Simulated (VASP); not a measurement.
# MoS2 in VASP: a series of runs

MoS2 is run at these levels: PBE; tasks: single point.

All numbers are computed with VASP 6.6.1; they aren't measurements. Logs are shortened: lines on timing, memory, paths and dates and some standing lists are left out, and cuts for length are marked.

### 1 The cell of the first run

The cell holds a slab with vacuum, 3 atoms: a = 3.311 Å, b = 3.311 Å, c = 30.573 Å, α = 90.00°, β = 90.00°, γ = 120.00°.

### 2 Single point, PBE (strain +4.0%)

Input file INCAR:

```
PREC = Accurate
ENCUT = 400
EDIFF = 1E-6
ISMEAR = -1
SIGMA = 0.02
LREAL = False
LASPH = True
NELM = 120
ALGO = Normal
ISIF = 2
LWAVE = False
LCHARG = True
LDIPOL = True
IDIPOL = 3
DIPOL = 0.5 0.5 0.294
GGA = PE
LELF = True
LVHAR = True
LVACPOTAV = True
NBANDS = 20
GGA_COMPAT = False
NELMDL = -8
```

Input file KPOINTS:

```
Automatic mesh
0
Gamma
  12 12 1
```

Input file POSCAR:

```
MoS2
1.0
    3.3112247093      0.0000000000      0.0000000000
   -1.6556123546      2.8676047159      0.0000000000
    0.0000000000      0.0000000000     30.5725179208
Mo S
1 2
Direct
    0.3333333333      0.6666666667      0.2943820337
    0.6666666667      0.3333333333      0.3439269610
    0.6666666667      0.3333333333      0.2448371064
```

Potentials or basis: VASP PAW PBE potentials, release 64 (Mo_sv, S).

Run with:

```bash
$ cat potpaw_PBE.64/Mo_sv/POTCAR potpaw_PBE.64/S/POTCAR > POTCAR
$ mpirun -np 1 vasp_std > vasp.out
```

OUTCAR:

```text
PREC = Accurate
   ENCUT = 400
   EDIFF = 1E-6
   ISMEAR = -1
   LREAL = False
   LASPH = True
   NELM = 120
   ISIF = 2
   GGA = PE
   NELMDL = -8

 ion  position               nearest neighbor table
   1  0.333  0.667  0.294-   2 2.44   3 2.44   2 2.44   3 2.44   2 2.44   3 2.44
   2  0.667  0.333  0.344-   1 2.44   1 2.44   1 2.44
   3  0.667  0.333  0.245-   1 2.44   1 2.44   1 2.44

  LATTYP: Found a hexagonal cell.
 ALAT       =     3.3112247093
 C/A-ratio  =     9.2329940142

  Lattice vectors:

 A1 = (   3.3112247093,   0.0000000000,   0.0000000000)
 A2 = (  -1.6556123546,   2.8676047159,   0.0000000000)
 A3 = (   0.0000000000,   0.0000000000,  30.5725179208)

Analysis of symmetry for initial positions (statically):
=====================================================================
 Subroutine PRICEL returns:
 Original cell was already a primitive cell.

 Routine SETGRP: Setting up the symmetry group for a
 hexagonal supercell.

 Subroutine GETGRP returns: Found 12 space group operations
 (whereof  6 operations were pure point group operations)
 out of a pool of 24 trial point group operations.

The static configuration has the point symmetry C_3v.
 The point group associated with its full space group is D_3h.

Analysis of symmetry for dynamics (positions and initial velocities):
=====================================================================
 Subroutine PRICEL returns:
 Original cell was already a primitive cell.

 Routine SETGRP: Setting up the symmetry group for a
 hexagonal supercell.

 Subroutine GETGRP returns: Found 12 space group operations
 (whereof  6 operations were pure point group operations)
 out of a pool of 24 trial point group operations.

The dynamic configuration has the point symmetry C_3v.
 The point group associated with its full space group is D_3h.

 Subroutine INISYM returns: Found 12 space group operations
 (whereof  6 operations are pure point group operations),
 and found     1 'primitive' translations

----------------------------------------------------------------------------------------

                                     Primitive cell

  volume of cell :     290.2947

  direct lattice vectors                    reciprocal lattice vectors
     3.311224709  0.000000000  0.000000000     0.302003062  0.174361549  0.000000000
    -1.655612355  2.867604716  0.000000000     0.000000000  0.348723098  0.000000000
     0.000000000  0.000000000 30.572517921     0.000000000  0.000000000  0.032709115

  length of vectors
     3.311224709  3.311224709 30.572517921     0.348723098  0.348723098  0.032709115

  position of ions in fractional coordinates (direct lattice)
     0.333333333  0.666666667  0.294382034
     0.666666667  0.333333333  0.343926961
     0.666666667  0.333333333  0.244837106

  ion indices of the primitive-cell ions
   primitive index   ion index
                 1           1
                 2           2
                 3           3

----------------------------------------------------------------------------------------

 KPOINTS: Automatic mesh

Automatic generation of k-mesh.
 Grid dimensions read from file:
 generate k-points for:   12   12    1

 Generating k-lattice:

  Cartesian coordinates                     Fractional coordinates (reciprocal lattice)
     0.025166922  0.014530129  0.000000000     0.083333333 -0.000000000  0.000000000
     0.000000000  0.029060258  0.000000000     0.000000000  0.083333333  0.000000000
     0.000000000  0.000000000  0.032709115     0.000000000  0.000000000  1.000000000

  Length of vectors
     0.029060258  0.029060258  0.032709115

  Shift w.r.t. Gamma in fractional coordinates (k-lattice)
     0.000000000  0.000000000  0.000000000

 Subroutine IBZKPT returns following result:
 ===========================================

 Found     19 irreducible k-points:

 Following reciprocal coordinates:
            Coordinates               Weight
  0.000000  0.000000  0.000000      1.000000
  0.083333 -0.000000  0.000000      6.000000
  0.166667 -0.000000  0.000000      6.000000
  0.250000 -0.000000  0.000000      6.000000
  0.333333 -0.000000  0.000000      6.000000
  0.416667 -0.000000  0.000000      6.000000
[... 11 lines left out ...]
  0.333333  0.250000  0.000000     12.000000
  0.333333  0.333333  0.000000      2.000000
   k-points           NKPTS =     19   k-points in BZ     NKDIM =     19   number of bands    NBANDS=     20
   number of dos      NEDOS =    301   number of ions     NIONS =      3
   total plane-waves  NPLWV = 115200
   dimension x,y,z NGX =    24 NGY =   24 NGZ =  200
   dimension x,y,z NGXF=    48 NGYF=   48 NGZF=  400
   ions per type =               1   2
   NGX,Y,Z   is equivalent  to a cutoff of  12.05, 12.05, 10.88 a.u.
   NGXF,Y,Z  is equivalent  to a cutoff of  24.10, 24.10, 21.75 a.u.
 SYSTEM =  unknown system
   PREC   = accura    normal or accurate (medium, high low for compatibility)
   ISTART =      0    job   : 0-new  1-cont  2-samecut
   ICHARG =      2    charge: 1-file 2-atom 10-const
   ISPIN  =      1    spin polarized calculation?
   LNONCOLLINEAR =      F non collinear calculations
   LSORBIT =      F    spin-orbit coupling
   LASPH  =      T    aspherical Exc in radial PAW
   ENCUT  =  400.0 eV  29.40 Ry    5.42 a.u.   5.40  5.40 49.86*2*pi/ulx,y,z
   NELM   =    120;   NELMIN=  2; NELMDL= -8     # of ELM steps
   EDIFF  = 0.1E-05   stopping-criterion for ELM
   LREAL  =      F    real-space projection
   EDIFFG = 0.1E-04   stopping-criterion for IOM
   NSW    =      0    number of steps for IOM
   IBRION =     -1    ionic relax: 0-MD 1-quasi-New 2-CG
   NFREE  =      0    steps in history (QN), initial steepest desc. (CG)
   ISIF   =      2    stress and relaxation
   ISYM   =      2    0-nonsym 1-usesym 2-fastsym
   POTIM  = 0.5000    time-step for ionic-motion
   TEBEG  =    0.0;   TEEND  =   0.0 temperature during run
   PSTRESS=    0.0 pullay stress
   NELECT =      26.0000    total number of electrons
   NUPDOWN=      -1.0000    fix difference up-down
   EMIN   =  10.00;   EMAX   =-10.00  energy-range for DOS
   EFERMI =   0.00;   METHOD = LEGACY
   ISMEAR =    -1;   SIGMA  =   0.02  broadening in eV -4-tet -1-fermi 0-gaus
   EFERMI_NEDOS =   21; number of points for ismear=-14 and -15
   IALGO  =     38    algorithm
   IMIX   =      4    mixing-type and parameters
     AMIX     =   0.40;   BMIX     =  1.00
     AMIX_MAG =   1.60;   BMIX_MAG =  1.00
  volume/ion in A,a.u.               =      96.76       653.00
  Fermi-wavevector in a.u.,A,eV,Ry     =   0.732464  1.384156  7.299572  0.536503
  Thomas-Fermi vector in A             =   1.824933
   LORBIT       =      0    0 simple, 1 ext, 2 COOP (PROOUT), +10 PAW based schemes
   GGA     = PE    functional components
   LHFCALC =     F    Hartree Fock is set to
   AEXX    =    0.0000 exact exchange contribution
   IVDW    =     0    specifies the selected vdW correction
   LEPSILON=     F    determine dielectric tensor
   LRPA    =     F    only Hartree local field effects (RPA)
 non-spin polarized calculation
  energy-cutoff  :      400.00
  volume of cell :      290.29
 maximum number of plane-waves:      5379
 NGX is ok and might be reduce to    24
   NGX = 11   NGY = 11   NGZ = 99

 dipolmoment           0.000000      0.000000     -0.000019 electrons x Angstroem

 number of electron      25.9999999 magnetization

 dipolmoment           0.000000      0.000000      0.000005 electrons x Angstroem

 Free energy of the ion-electron system (eV)
  ---------------------------------------------------
  ext. energy  EPLUGINS =         0.00000000
  ---------------------------------------------------
  free energy    TOTEN  =       -21.71668674 eV

  energy without entropy =      -21.71668674  energy(sigma->0) =      -21.71668674

 E-fermi :  -2.8824     XC(G=0):  -2.4263

 val. band max:       -3.2674930768   @ k =   0.0000   0.0000   0.0000
 cond. band min:      -2.5027999463   @ k =   0.3333   0.3333   0.0000
 fundamental gap:      0.7646931305
 Fermi energy:        -2.8823874930

 k-point     1 :       0.0000    0.0000    0.0000
  band No.  band energies     occupation
      1     -64.6411      2.00000
      2     -38.7076      2.00000
      3     -38.6370      2.00000
      4     -38.6370      2.00000
      5     -17.4611      2.00000
      6     -16.0737      2.00000
[... 12 lines left out ...]
     19       2.0556      0.00000
     20       2.2038      0.00000

 k-point     2 :       0.0833   -0.0000    0.0000
  band No.  band energies     occupation
      1     -64.6396      2.00000
      2     -38.7042      2.00000
      3     -38.6540      2.00000
      4     -38.6409      2.00000
      5     -17.3749      2.00000
      6     -16.0429      2.00000
[... 12 lines left out ...]
     19       2.1808      0.00000
     20       2.4501      0.00000

 k-point     3 :       0.1667   -0.0000    0.0000
  band No.  band energies     occupation
      1     -64.6356      2.00000
      2     -38.7003      2.00000
      3     -38.6953      2.00000
      4     -38.6516      2.00000
      5     -17.1311      2.00000
      6     -15.9558      2.00000
[... 12 lines left out ...]
     19       2.5443      0.00000
     20       2.9242      0.00000

 k-point     4 :       0.2500   -0.0000    0.0000
  band No.  band energies     occupation
      1     -64.6300      2.00000
      2     -38.7630      2.00000
      3     -38.6832      2.00000
      4     -38.6661      2.00000
      5     -16.7755      2.00000
      6     -15.8295      2.00000
[... 314 lines left out ...]
 k-point    18 :       0.3333    0.2500    0.0000
  band No.  band energies     occupation
      1     -64.6170      2.00000
      2     -38.8444      2.00000
      3     -38.7664      2.00000
      4     -38.6543      2.00000
      5     -15.8065      2.00000
      6     -15.4626      2.00000
[... 12 lines left out ...]
     19       4.4407      0.00000
     20       5.5398      0.00000

 k-point    19 :       0.3333    0.3333    0.0000
  band No.  band energies     occupation
      1     -64.6162      2.00000
      2     -38.8273      2.00000
      3     -38.7939      2.00000
      4     -38.6528      2.00000
      5     -15.7479      2.00000
      6     -15.4352      2.00000
[... 12 lines left out ...]
     19       4.0482      0.00000
     20       5.8501      0.00000

------------------------ aborting loop because EDIFF is reached ----------------------------------------

  FORCE on cell =-STRESS in cart. coord.  units (eV):
  Direction    XX          YY          ZZ          XY          YZ          ZX
  --------------------------------------------------------------------------------------
  -------------------------------------------------------------------------------------
  Total       -3.2835441     -3.2835441      0.3507306     -0.0000000      0.0000000     -0.0000000
  in kB      -18.1223407    -18.1223407      1.9357313     -0.0000000      0.0000000     -0.0000000
  external PRESSURE =     -11.4363167 kB  Pullay stress =       0.0000000 kB

 VOLUME and BASIS-vectors are now :
 -----------------------------------------------------------------------------
  energy-cutoff  :      400.00
  volume of cell :      290.29
      direct lattice vectors                 reciprocal lattice vectors
     3.311224709  0.000000000  0.000000000     0.302003062  0.174361549  0.000000000
    -1.655612355  2.867604716  0.000000000     0.000000000  0.348723098  0.000000000
     0.000000000  0.000000000 30.572517921     0.000000000  0.000000000  0.032709115

 POSITION                                       TOTAL-FORCE (eV/Angst)
 -----------------------------------------------------------------------------------
     -0.00000      1.91174      9.00000         0.000000     -0.000000      0.000000
      1.65561      0.95587     10.51471        -0.000000      0.000000      0.155827
      1.65561      0.95587      7.48529        -0.000000      0.000000     -0.155827
 -----------------------------------------------------------------------------------
    total drift:                                0.000000     -0.000000     -0.000106

  FREE ENERGIE OF THE ION-ELECTRON SYSTEM (eV)
  ---------------------------------------------------
  free  energy   TOTEN  =       -21.7166867443 eV

  energy  without entropy=      -21.7166867442  energy(sigma->0) =      -21.71668674

 vacuum level on the upper side and lower side of the slab         2.387         2.387
```

Run time: 81 s. Hardware: 1 thread of Intel Xeon 8481C, shared host; peak memory 0.34 GiB.

What came out:

```yaml
Free_energy: -21.7167 eV
Largest_force: 0.156 eV/Å
Band_gap_on_the_k_mesh: 0.76 eV (least direct gap 1.29 eV)
```

Forces in eV/Å, atoms in the order of the input:
```
Mo   0.000  0.000  0.000
S    0.000  0.000  0.156
S    0.000  0.000 -0.156
```

Caveat: the cell differs from its parent crystal (strain +4.0%).

(Part 1 of 2 ends here.)
